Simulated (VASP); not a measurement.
A run of VASP 6.6.1 is set up as follows.

Contents of INCAR:

```
PREC = Accurate
ENCUT = 400
EDIFF = 1E-6
ISMEAR = 0
SIGMA = 0.03
LREAL = F
LASPH = T
NELM = 120
ALGO = Normal
ISIF = 2
LWAVE = F
LCHARG = F
LDIPOL = T
IDIPOL = 3
DIPOL = 0.5 0.5 0.284
GGA = PS
IVDW = 13
NBANDS = 20
GGA_COMPAT = F
NELMDL = -8
```

File KPOINTS:

```
Automatic mesh
0
Gamma
  12 12 1
```

POSCAR

```
Te2Mo
1.0
    3.4622448432      0.0000000000      0.0000000000
   -1.7311224216      2.9983919883      0.0000000000
    0.0000000000      0.0000000000     31.0400000020
Te Mo
2 1
Direct
    0.6666666667      0.3333333333      0.2255042580
    0.6666666667      0.3333333333      0.3421503812
    0.3333333333      0.6666666667      0.2838273196
```

Potentials or basis: VASP PAW PBE potentials, release 64 (Te, Mo_sv).

The run is started by

```console
$ cat potpaw_PBE.64/Te/POTCAR potpaw_PBE.64/Mo_sv/POTCAR > POTCAR
$ mpirun -np 1 vasp_std > vasp.out
```

Task: Predict the band gap on the k mesh.

Result: 1.27 eV.

Task: What does it give for the dispersion energy per atom?

Result: -0.229 eV.

Task: Estimate the largest force.

Result: 0.029 eV/Å.

Forces on the atoms (eV/Å):
```
Te   0.000  0.000 -0.029
Te   0.000  0.000  0.029
Mo   0.000  0.000  0.000
```

Caveat: the PAW data sets were made with another functional, which shifts forces and pressure a little; spin-orbit coupling is left out, which moves the levels of the heavy elements.

The PBEsol+D4 single point behind this (3 atoms in its input) needed 3.8 min on one MPI rank of Intel Xeon (Emerald Rapids). The host was shared with other jobs, which can slow a run.
